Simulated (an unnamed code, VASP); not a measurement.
## One calculation of SiO2, two programs

```xyz
12
Lattice="2.6870 0.0000 0.0049 0.0000 4.6539 0.0015 0.0173 0.0029 9.1577" Properties=species:S:1:pos:R:3 pbc="T T T"
Si    0.0018    1.5518    0.9270
Si    1.3453    3.8788    0.9300
Si    1.3539    0.7772    5.5070
Si    2.6975    3.1041    5.5102
O     2.6872    0.0003    1.8463
O     1.3437    2.3272    1.8446
O     1.3469    0.7766    0.0139
O     2.6904    3.1034    0.0170
O     1.3522    2.3282    6.4224
O     2.6957    0.0012    6.4241
O     0.0120    1.5531    4.5894
O     1.3556    3.8799    4.5925
```

Change from the starting cell: cell x2, atoms moved at random (sigma 0.1 Å) and cell strained at random (1.5 %), then relaxed without symmetry.

Alike in both runs: functional PBE; dispersion D3(BJ); k mesh 6 × 4 × 2; occupations gaussian, width 0.1 eV; no spin polarisation.

The unnamed code relaxed the structure, and its values are those at the end. VASP's run is a single point on that final structure, the one shown.

```csv
,VASP,unnamed code
version,VASP 6.6.1,unnamed code
potentials or method,"VASP PAW PBE potentials, release 64 (Si, O), cutoff 520 eV","scalar-relativistic, plane waves, PAW"
valence electrons in the cell,64,64
```

```csv
,VASP,unnamed code,unnamed code less VASP
gap on the k mesh at the Fermi level (eV),6.14,6.16,+0.025
least direct gap on the mesh (eV),6.38,6.40,+0.018
pressure (GPa),0.5,0.0,-0.50
rms of the force components (eV/Å),0.006,0.002,-0.0046
```

Run times:

|  | unnamed code | VASP |
| --- | --- | --- |
| wall time | 88 s | not given |
| run on | 1 thread | 1 core |
| processor | Intel Xeon Platinum 8488C (Sapphire Rapids) | Intel Xeon 6975P-C (Granite Rapids) |
| launch command | `dft run input.yaml --threads 1 --pin off --max-ram 2560MiB --backend cpu --events-out ev --progress --plain --runs-dir out` | `mpirun -np 1 vasp_std > vasp.out` |

Each time is that of a single run on a host shared with other jobs, which can slow it. The unnamed code's time covers its whole relaxation, of 9 steps. The unnamed code was a development build.
